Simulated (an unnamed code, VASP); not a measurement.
## GaP: VASP beside the unnamed code

The input INCAR:

```
  ALGO = Normal
  EDIFF = 1E-7
  EDIFFG = -0.002
  ENCUT = 450
  GGA = PE
  GGA_COMPAT = F
  IBRION = 2
  ISIF = 2
  ISMEAR = 0
  LASPH = T
  LCHARG = F
  LREAL = F
  LWAVE = F
  NELM = 120
  NELMIN = 4
  NSW = 60
  PREC = Accurate
  SIGMA = 0.02
```

File KPOINTS:

```
k-points
0
Gamma
  9 9 9
```

The input POSCAR:

```
GaP
1.0
    0.0394088078      2.7510960048      2.7510960048
    2.7510960048      0.0394088078      2.7510960048
    2.7510960048      2.7510960048      0.0394088078
Ga P
1 1
Direct
    0.0009569123      0.0009569123      0.0009569123
    0.2490430877      0.2490430877      0.2490430877
```

Input for the unnamed code:

```yaml
crystal:
  lattice:
    - [0.0394088078, 2.7510960048, 2.7510960048]
    - [2.7510960048, 0.0394088078, 2.7510960048]
    - [2.7510960048, 2.7510960048, 0.0394088078]
  atoms:
    - { symbol: Ga, position: [0.0009569123, 0.0009569123, 0.0009569123] }
    - { symbol: P, position: [0.2490430877, 0.2490430877, 0.2490430877] }
basis:
  ecutwfc: 420
kpoints:
  mp_grid: { grid: [9, 9, 9] }
hamiltonian:
  xc: pbe
  pseudopotentials: { kind: paw }
scf:
  occupations: { method: gaussian, width: 0.02 }
output:
  forces: true
  stress: true
  eigenvalues: true
relax:
  adjacent_minimum: "off"
  f_tol: 0.002
  max_steps: 40
```

Change from the starting cell: strained cell.

Alike in both runs: task relaxation of the atoms; functional PBE; k mesh 9 × 9 × 9; occupations gaussian, width 0.02 eV; no spin polarisation.

|  | VASP | unnamed code |
| --- | --- | --- |
| version | VASP 6.6.1 | unnamed code |
| potentials or method | VASP PAW PBE potentials, release 64 (Ga_d, P) | scalar-relativistic, plane waves, PAW |
| plane-wave cutoff (eV) | 450 | 420 |
| valence electrons in the cell | 18 | 18 |

|  | VASP | unnamed code | unnamed code less VASP |
| --- | --- | --- | --- |
| gap on the k mesh at the Fermi level, each at its own relaxed structure (eV) | 1.52 | 1.52 | +0.001 |

The unnamed code's warnings: stress scf threshold loose.

Noted on VASP's run: the relaxation stopped at its first step, so nothing moved.

How long it took:

|  | VASP | unnamed code |
| --- | --- | --- |
| wall time | not given | 4.1 s |
| run on | 1 core | 2 threads |
| processor | virtual AMD Turin | Intel Xeon at 2.3 GHz |
| launch command | `mpirun -np 1 vasp_std > vasp.out` | `dft run input.yaml --threads 2 --pin off --max-ram 6144MiB --backend cpu --events-out ev --progress --plain --runs-dir out` |

Each time is that of a single run on a shared host, so it is rough. The unnamed code's time covers its whole relaxation, of 2 steps. The unnamed code was a development build. These times show the scale of the cost.
